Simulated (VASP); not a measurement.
Set up this calculation in VASP 6.6.1, as the native input.

* Task: single point
* Functional: PBE
* Potentials or basis: VASP PAW PBE potentials, release 64 (B, P)
* Cutoff: 500 eV
* k mesh: 5 × 5 × 5
* Occupations: gaussian, width 0.01 eV
* Spin: no spin polarisation
* Dipole correction: no
* Further INCAR settings: ALGO = Normal; EDIFF = 1e-06; NBANDS = 11

The structure of BP lies in POSCAR:

```
BP
1.0
    0.0000000000      2.2690000000      2.2690000000
    2.2690000000      0.0000000000      2.2690000000
    2.2690000000      2.2690000000      0.0000000000
B P
1 1
Direct
    0.0081392435      0.0215349292     -0.0317363331
    0.2471593813      0.2424842016      0.2610761871
```

These files were run (other wordings do the same):

INCAR

```
PREC = Accurate ; ENCUT = 500
EDIFF = 1E-6 ; ISMEAR = 0
SIGMA = 0.01 ; LREAL = F
LASPH = T ; NELM = 120
ALGO = Normal ; ISIF = 2
LWAVE = F ; LCHARG = F
GGA = PE ; NBANDS = 11
GGA_COMPAT = F
```

KPOINTS

```
Automatic mesh
0
Gamma
  5 5 5
```

Potentials or basis: VASP PAW PBE potentials, release 64 (B, P).

Command:

```sh
$ cat potpaw_PBE.64/B/POTCAR potpaw_PBE.64/P/POTCAR > POTCAR
$ mpirun -np 1 vasp_std > vasp.out
```

Results of the run:

The pressure is 2.7 GPa and the largest force is 2.638 eV/Å. The band gap on the k mesh is 0.33 eV, indirect (least direct gap 2.04 eV).

Caveat: the k points lie up to 0.48 Å⁻¹ apart; forces of over 1 eV/Å act on the atoms, so gaps and moduli don't describe the material at rest.

It took 9.6 s on 1 thread of Intel(R) Xeon(R) 6975P-C (Granite Rapids), with other jobs on the host, peak memory 0.14 GiB.
